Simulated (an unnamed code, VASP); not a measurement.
**Two plane-wave programs on Sr**

```
Sr
1.0
    10.80985    0.09735    0.04285
    -5.32062    9.41037   -0.04284
     0.01724   -0.00995    4.30745
Sr
1
Direct
  0.00000 0.00000 0.00000
```

Alike in both runs: task single point; functional PBEsol; k mesh 6 × 6 × 8; occupations gaussian, width 0.05 eV; no spin polarisation.

```csv
,VASP,unnamed code
version,VASP 6.6.1,unnamed code
potentials or method,"VASP PAW PBE potentials, release 64 (Sr_sv)","scalar-relativistic, plane waves, PAW"
plane-wave cutoff (eV),520,420
valence electrons in the cell,10,10
```

The unnamed code gave:

* gap on the k mesh at the Fermi level (eV): 0.27
* least direct gap on the mesh (eV): 0.28
* pressure (GPa): 0.1
* traceless stress, the component that is largest in VASP (GPa): 0.13

Problem. Estimate VASP's values.

Solution. gap on the k mesh at the Fermi level (eV): 0.28; least direct gap on the mesh (eV): 0.29; pressure (GPa): 0.1; traceless stress, the component that is largest in VASP (GPa): 0.13.

VASP's potentials were made for PBE, not for PBEsol. The unnamed code's warnings: near symmetry operations not taken.

How long it took:

|  | VASP | unnamed code |
| --- | --- | --- |
| wall time | not given | 33 s |
| run on | 1 core | 1 thread |
| processor | Intel Xeon 6975P-C | not recorded |
| launch command | `mpirun -np 1 vasp_std > vasp.out` | `dft run input.yaml --threads 1 --pin off --max-ram 1331MiB --backend cpu --events-out ev --progress --plain --runs-dir out` |

Each run was timed once on a host shared with other jobs, which can slow it. A time includes anything else that the run computed. The unnamed code was a development build.
